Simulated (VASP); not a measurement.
Here is a VASP 6.6.1 calculation.

Contents of INCAR:

```
ALGO = Normal
EDIFF = 1E-6
ENCUT = 500
GGA = PE
GGA_COMPAT = F
ISIF = 2
ISMEAR = 0
LASPH = T
LCHARG = T
LELF = T
LMAXMIX = 6
LREAL = F
LVHAR = T
LWAVE = F
NBANDS = 28
NELM = 200
PREC = Accurate
SIGMA = 0.1
```

File KPOINTS:

```
k-points
0
Gamma
  4 4 4
```

File POSCAR:

```
SmAuSe3
1.0
    4.8144349000      0.0000000000      0.0000000000
    0.0000000000      4.8144349000      0.0000000000
    0.0000000000      0.0000000000      4.8144349000
Sm Se Au
1 3 1
Direct
    0.0000000000      0.0000000000      0.0000000000
    0.0000000000      0.5000000000      0.5000000000
    0.5000000000      0.0000000000      0.5000000000
    0.5000000000      0.5000000000      0.0000000000
    0.5000000000      0.5000000000      0.5000000000
```

Potentials or basis: VASP PAW PBE potentials, release 64 (Sm_3, Se, Au), 4f in core.

The run is started by

```bash
$ cat potpaw_PBE.64/Sm_3/POTCAR potpaw_PBE.64/Se/POTCAR potpaw_PBE.64/Au/POTCAR > POTCAR
$ mpirun -np 1 vasp_std > vasp.out
```

Problem. Predict the pressure.

Solution. 15.1 GPa.

Problem. Predict the band gap on the k mesh.

Solution. Zero (bands 20 and 21 overlap by 2.50 eV).

Caveat: the cell stands under pressure; spin-orbit coupling is left out, which moves the levels of the heavy elements; the 4f electrons are frozen in the core, so they carry no moment and show no levels; the run has no spin polarisation. With open d or f shells a metallic result of PBE can be an artefact of self-interaction; +U or a hybrid may open a gap.

Time and hardware: the PBE single point behind this (5 atoms in its input) took 33 s of wall time on one MPI rank of Intel Xeon Platinum 8259CL (Skylake/Cascade Lake). The host was shared with other jobs, which can slow a run.
